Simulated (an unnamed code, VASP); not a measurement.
# NaF in VASP and in the unnamed code

```xyz
2
Lattice="0.0000 2.2179 2.2972 2.2179 0.0000 2.2972 2.2179 2.2179 0.0000" Properties=species:S:1:pos:R:3 pbc="T T T"
Na    0.0000    0.0000    0.0000
F     2.2179    2.2179    2.2972
```

Change from the starting cell: biaxial_xy strain -3.5%.

Alike in both runs: task single point; functional HSE06; k mesh 6 × 6 × 6; no spin polarisation.

```csv
,VASP,unnamed code
version,VASP 6.6.1,unnamed code
potentials or method,"VASP PAW PBE potentials, release 64 (Na_pv, F)","plane waves, PAW"
plane-wave cutoff (eV),520,420
occupations,"gaussian, width 0.01 eV",fixed
valence electrons in the cell,14,16
```

```csv
,VASP,unnamed code,unnamed code less VASP
gap on the k mesh at the Fermi level (eV),9.05,9.08,+0.035
pressure (GPa),6.6,6.3,-0.28
"traceless stress, the component that is largest in VASP (GPa)",-3.03,-2.90,+0.128
```

VASP's potentials hold 14 valence electrons a cell and the unnamed code's 16, so a difference there can come from the potentials and not from the codes. The unnamed code's warnings: stress exchange threshold loose, stress scf threshold loose.

Cost of the runs:

- unnamed code: 18 s of wall time on 4 threads of an Arm Neoverse N1, started by `dft run input.yaml --threads 4 --pin off --max-ram 3686MiB --backend cpu --events-out ev --progress --plain --runs-dir out`.

Each run was timed once on a host shared with other jobs, which can slow it. A time includes anything else that the run computed. The unnamed code was a development build. These times show the scale of the cost.
